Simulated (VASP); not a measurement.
Write the native input for VASP 6.6.1 that does the following.

| Item | Value |
| --- | --- |
| Task | single point |
| Functional | r2SCAN0 |
| Potentials or basis | VASP PAW PBE potentials, release 64 (Sn_d) |
| Cutoff | 500 eV |
| k mesh | 4 × 4 × 4 |
| Occupations | fermi-dirac, width 0.05 eV |
| Spin | no spin polarisation |
| Dipole correction | no |
| Grid for exact exchange (PRECFOCK) | Normal |
| Second try | timeout |
| Further INCAR settings | ALGO = Normal; EDIFF = 1e-06; NBANDS = 21 |
| Share of exact exchange | 0.25 |

Sn:

```
Sn
1.0
     0.00000    3.25476    3.25476
     3.25476    0.00000    3.25476
     3.25476    3.25476    0.00000
Sn
2
Direct
  0.75000 0.75000 0.75000
  0.50000 0.50000 0.50000
```

This isn't the form of Sn at room conditions, which is tetragonal (white tin).

The input as run:

POSCAR

```
Sn
1.0
    0.0000000000      3.2547562903      3.2547562903
    3.2547562903      0.0000000000      3.2547562903
    3.2547562903      3.2547562903      0.0000000000
Sn
2
Direct
    0.7500000000      0.7500000000      0.7500000000
    0.5000000000      0.5000000000      0.5000000000
```

INCAR.step1

```
PREC = Accurate
ENCUT = 500
EDIFF = 1E-5
ISMEAR = -1
SIGMA = 0.05
LREAL = False
LASPH = True
NELM = 120
ALGO = Normal
ISIF = 2
LWAVE = True
LCHARG = False
NBANDS = 21
GGA = PE
GGA_COMPAT = False
KPAR = 8
```

INCAR.step2

```
PREC = Accurate
ENCUT = 500
EDIFF = 1E-6
ISMEAR = -1
SIGMA = 0.05
LREAL = False
LASPH = True
NELM = 120
ALGO = Normal
ISIF = 2
LWAVE = False
LCHARG = False
METAGGA = R2SCAN
LHFCALC = True
AEXX = 0.25
LMIXTAU = True
PRECFOCK = Normal
NBANDS = 21
ISTART = 1
GGA_COMPAT = False
KPAR = 8
```

KPOINTS

```
Automatic mesh
0
Gamma
  4 4 4
```

Potentials or basis: VASP PAW PBE potentials, release 64 (Sn_d).

Command:

```bash
$ cat potpaw_PBE.64/Sn_d/POTCAR > POTCAR
$ cp INCAR.step1 INCAR
$ mpirun -np 8 vasp_std > vasp.out
$ cp INCAR.step2 INCAR
$ mpirun -np 8 vasp_std > vasp.out
```

Results of the run:

```yaml
Pressure: -0.2 GPa
Band_gap_on_the_k_mesh: 0.71 eV
```

Caveat: the PAW data sets were made with another functional, which shifts forces and pressure a little; spin-orbit coupling is left out, which moves the levels of the heavy elements.

It took 10 min on 8 MPI ranks on Intel(R) Xeon(R) Platinum 8259CL CPU @ 2.50GHz (Skylake/Cascade Lake), on a shared host, peak memory 0.23 GiB a rank.
